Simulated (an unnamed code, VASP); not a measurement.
## One calculation of CuNi2, two programs

```
Cu Ni
1.0
     2.49848    0.00000    0.00000
    -1.24924    2.16375    0.00000
     0.00000    0.00000   12.46810
Cu Ni
2 4
Direct
  0.33333 0.66667 0.25000
  0.66667 0.33333 0.75000
  0.33333 0.66667 0.91925
  0.33333 0.66667 0.58075
  0.66667 0.33333 0.08075
  0.66667 0.33333 0.41925
```

Alike in both runs: functional PBE; k mesh 6 × 6 × 2; occupations gaussian, width 0.1 eV; collinear spin.

The unnamed code relaxed the structure, and its values are those at the end. VASP's run is a single point on that final structure, the one shown.

|  | VASP | unnamed code |
| --- | --- | --- |
| version | VASP 6.6.1 | unnamed code |
| potentials or method | VASP PAW PBE potentials, release 64 (Cu, Ni) | scalar-relativistic, plane waves, PAW |
| plane-wave cutoff (eV) | 520 | 420 |
| valence electrons in the cell | 62 | 110 |

```tsv
	VASP	unnamed code	unnamed code less VASP
gap on the k mesh at the Fermi level (eV)	none	none	-
pressure (GPa)	0.3	0.1	-0.20
rms of the force components (eV/Å)	0.004	0.003	-0.0012
net moment per atom (μB)	0.35	0.36	+0.002
size of the moment on the site where the two differ most (μB)	0.54	0.57	+0.024
```

Site moments also hang on the region over which each program counts them. A gap of «none» marks a metal or a gap that the smearing closes. The functional is the same, so the differences come from potentials, cutoffs and numerics. VASP's potentials hold 62 valence electrons a cell and the unnamed code's 110, so a difference there can come from the potentials and not from the codes.

The k mesh is coarse, so the values compare programs but aren't converged.

Time and hardware:

- unnamed code: 57 s of wall time on 1 thread of an Arm Neoverse V1, started by `dft run input.yaml --threads 1 --pin off --max-ram 2560MiB --backend cpu --events-out ev --progress --plain --runs-dir out`.

Each time is that of a single run on a host shared with other jobs, which can slow it. The unnamed code's time covers its whole relaxation, of 5 steps. The unnamed code was a development build.
